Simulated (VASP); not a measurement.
# NbSn (P1) in VASP: single point with PBE

Aim: the single point of NbSn with PBE.

All numbers are computed with VASP 6.6.1; they aren't measurements. Logs are shortened: lines on timing, memory, paths and dates and some standing lists are left out, and cuts for length are marked.

## 1. The cell of the first run

The typed cell holds 2 atoms: a = 3.953 Å, b = 3.846 Å, c = 3.823 Å, α = 61.36°, β = 63.63°, γ = 60.17°.

## 2. Single point, PBE

Contents of INCAR:

```
PREC = Accurate
ENCUT = 500
EDIFF = 1E-6
ISMEAR = -1
SIGMA = 0.1
LREAL = F
LASPH = T
NELM = 120
ALGO = Normal
ISIF = 2
LWAVE = F
LCHARG = F
GGA = PE
NBANDS = 20
GGA_COMPAT = F
```

Contents of KPOINTS:

```
Automatic mesh
0
Gamma
  5 6 6
  0 0 0.5
```

Contents of POSCAR:

```
NbSn
1.0
   -0.1210270000      2.7168470000      2.8685910000
    2.6730250000     -0.0172810000      2.7648450000
    2.7322100000      2.6722860000     -0.0764660000
Nb Sn
1 1
Direct
    0.9922110000      0.9938800000      0.0140790000
    0.5039000000      0.4954960000      0.5177850000
```

Potentials or basis: VASP PAW PBE potentials, release 64 (Nb_sv, Sn_d).

On the command line:

```console
$ cat potpaw_PBE.64/Nb_sv/POTCAR potpaw_PBE.64/Sn_d/POTCAR > POTCAR
$ mpirun -np 1 vasp_std > vasp.out
```

OUTCAR:

```text
PREC = Accurate
   ENCUT = 500
   EDIFF = 1E-6
   ISMEAR = -1
   LREAL = F
   LASPH = T
   NELM = 120
   ISIF = 2
   GGA = PE

 ion  position               nearest neighbor table
   1  0.992  0.994  0.014-   2 2.66   2 2.75   2 2.75   2 2.78   2 2.82   2 2.89
   2  0.504  0.495  0.518-   1 2.66   1 2.75   1 2.75   1 2.78   1 2.82   1 2.89

  LATTYP: Found a triclinic cell.
 ALAT       =     3.9106196097
 B/A-ratio  =     1.3826035367
 C/A-ratio  =     0.9834098111
 COS(alpha) =     0.0088157489
 COS(beta)  =     0.4806746305
 COS(gamma) =     0.7074059144

  Lattice vectors:

 A1 = (  -2.7940520000,   2.7341280000,   0.1037460000)
 A2 = (  -0.0618420000,   5.4064140000,   0.0272800000)
 A3 = (  -2.6730250000,   0.0172810000,  -2.7648450000)

Analysis of symmetry for initial positions (statically):
=====================================================================
 Subroutine PRICEL returns:
 Original cell was already a primitive cell.

 Routine SETGRP: Setting up the symmetry group for a
 triclinic supercell.

 Subroutine GETGRP returns: Found  1 space group operations
 (whereof  1 operations were pure point group operations)
 out of a pool of  2 trial point group operations.

The static configuration has the point symmetry C_1 .

Analysis of symmetry for dynamics (positions and initial velocities):
=====================================================================
 Subroutine PRICEL returns:
 Original cell was already a primitive cell.

 Routine SETGRP: Setting up the symmetry group for a
 triclinic supercell.

 Subroutine GETGRP returns: Found  1 space group operations
 (whereof  1 operations were pure point group operations)
 out of a pool of  2 trial point group operations.

The dynamic configuration has the point symmetry C_1 .

 Subroutine INISYM returns: Found  1 space group operations
 (whereof  1 operations are pure point group operations),
 and found     1 'primitive' translations

----------------------------------------------------------------------------------------

                                     Primitive cell

  volume of cell :      42.5988

  direct lattice vectors                    reciprocal lattice vectors
    -0.121027000  2.716847000  2.868591000    -0.173411706  0.182130198  0.168791096
     2.673025000 -0.017281000  2.764845000     0.184827674 -0.183768879  0.181845744
     2.732210000  2.672286000 -0.076466000     0.177498621  0.187855794 -0.170429777
[... 73 lines left out ...]
   NGXF,Y,Z  is equivalent  to a cutoff of  25.23, 24.21, 24.35 a.u.
 SYSTEM =  unknown system
   PREC   = accura    normal or accurate (medium, high low for compatibility)
   ISTART =      0    job   : 0-new  1-cont  2-samecut
   ICHARG =      2    charge: 1-file 2-atom 10-const
   ISPIN  =      1    spin polarized calculation?
   LNONCOLLINEAR =      F non collinear calculations
   LSORBIT =      F    spin-orbit coupling
   LASPH  =      T    aspherical Exc in radial PAW
   ENCUT  =  500.0 eV  36.75 Ry    6.06 a.u.   7.21  7.01  6.97*2*pi/ulx,y,z
   NELM   =    120;   NELMIN=  2; NELMDL= -5     # of ELM steps
   EDIFF  = 0.1E-05   stopping-criterion for ELM
   LREAL  =      F    real-space projection
[... 7 lines left out ...]
   TEBEG  =    0.0;   TEEND  =   0.0 temperature during run
   PSTRESS=    0.0 pullay stress
   NELECT =      27.0000    total number of electrons
   NUPDOWN=      -1.0000    fix difference up-down
   EMIN   =  10.00;   EMAX   =-10.00  energy-range for DOS
   EFERMI =   0.00;   METHOD = LEGACY
   ISMEAR =    -1;   SIGMA  =   0.10  broadening in eV -4-tet -1-fermi 0-gaus
   EFERMI_NEDOS =   21; number of points for ismear=-14 and -15
   IALGO  =     38    algorithm
   IMIX   =      4    mixing-type and parameters
     AMIX     =   0.40;   BMIX     =  1.00
     AMIX_MAG =   1.60;   BMIX_MAG =  1.00
  volume/ion in A,a.u.               =      21.30       143.74
  Fermi-wavevector in a.u.,A,eV,Ry     =   1.406253  2.657433 26.906177  1.977548
  Thomas-Fermi vector in A             =   2.528632
   LORBIT       =      0    0 simple, 1 ext, 2 COOP (PROOUT), +10 PAW based schemes
   GGA     = PE    functional components
   LHFCALC =     F    Hartree Fock is set to
   AEXX    =    0.0000 exact exchange contribution
   IVDW    =     0    specifies the selected vdW correction
   LEPSILON=     F    determine dielectric tensor
   LRPA    =     F    only Hartree local field effects (RPA)
 non-spin polarized calculation
  energy-cutoff  :      500.00
  volume of cell :       42.60
 maximum number of plane-waves:      1097
 NGX is ok and might be reduce to    30
   NGX = 15   NGY = 13   NGZ = 13

 number of electron      26.9999999 magnetization

 Free energy of the ion-electron system (eV)
  ---------------------------------------------------
  ext. energy  EPLUGINS =         0.00000000
  ---------------------------------------------------
  free energy    TOTEN  =       -13.15406765 eV

  energy without entropy =      -13.08728799  energy(sigma->0) =      -13.12067782

 E-fermi :  10.3660     XC(G=0): -11.5094

 val. band max:       10.3645898986   @ k =  -0.0000  -0.3333   0.4167
 cond. band min:      10.3695881344   @ k =  -0.0000   0.5000   0.2500
 fundamental gap:      0.0049982359
 Fermi energy:        10.3659778586

 k-point     1 :       0.0000    0.0000    0.0833
  band No.  band energies     occupation
      1     -45.0454      2.00000
      2     -21.1349      2.00000
      3     -21.1277      2.00000
      4     -21.1130      2.00000
      5     -10.9433      2.00000
      6     -10.9078      2.00000
[... 541 lines left out ...]
     19      16.7918      0.00000
     20      20.1469      0.00000

 [... further k-points ...]

------------------------ aborting loop because EDIFF is reached ----------------------------------------

  FORCE on cell =-STRESS in cart. coord.  units (eV):
  Direction    XX          YY          ZZ          XY          YZ          ZX
  --------------------------------------------------------------------------------------
  -------------------------------------------------------------------------------------
  Total        1.8451342      4.0312490     -0.0746050     -0.0520243     -0.0992157     -0.0465117
  in kB       69.3970344    151.6186307     -2.8059571     -1.9566760     -3.7315834     -1.7493445
  external PRESSURE =      72.7365693 kB  Pullay stress =       0.0000000 kB

 VOLUME and BASIS-vectors are now :
 -----------------------------------------------------------------------------
  energy-cutoff  :      500.00
  volume of cell :       42.60
      direct lattice vectors                 reciprocal lattice vectors
    -0.121027000  2.716847000  2.868591000    -0.173411706  0.182130198  0.168791096
     2.673025000 -0.017281000  2.764845000     0.184827674 -0.183768879  0.181845744
     2.732210000  2.672286000 -0.076466000     0.177498621  0.187855794 -0.170429777

 POSITION                                       TOTAL-FORCE (eV/Angst)
 -----------------------------------------------------------------------------------
      2.57505      2.71613      5.59310         0.094879      0.585627      0.255179
      2.67819      2.74413      2.77586        -0.094879     -0.585627     -0.255179
 -----------------------------------------------------------------------------------
    total drift:                                0.000056     -0.000207      0.000168

  FREE ENERGIE OF THE ION-ELECTRON SYSTEM (eV)
  ---------------------------------------------------
  free  energy   TOTEN  =       -13.1540676532 eV

  energy  without entropy=      -13.0872879883  energy(sigma->0) =      -13.12067782
```

Wall time 80 s (1 thread of Intel Xeon (Emerald Rapids), shared host); peak memory 0.21 GiB.

What came out:

```
Free energy            : -13.1541 eV
Pressure               : 7.3 GPa
Largest force          : 0.646 eV/Å
Band gap on the k mesh : zero (an odd number of electrons rules out a gap without spin polarisation)
```

Forces on the atoms (eV/Å):
```
Nb   0.095  0.586  0.255
Sn  -0.095 -0.586 -0.255
```

Caveat: the k points lie up to 0.38 Å⁻¹ apart, too coarse for converged energies and pressures of a metal; spin-orbit coupling is left out, which moves the levels of the heavy elements.
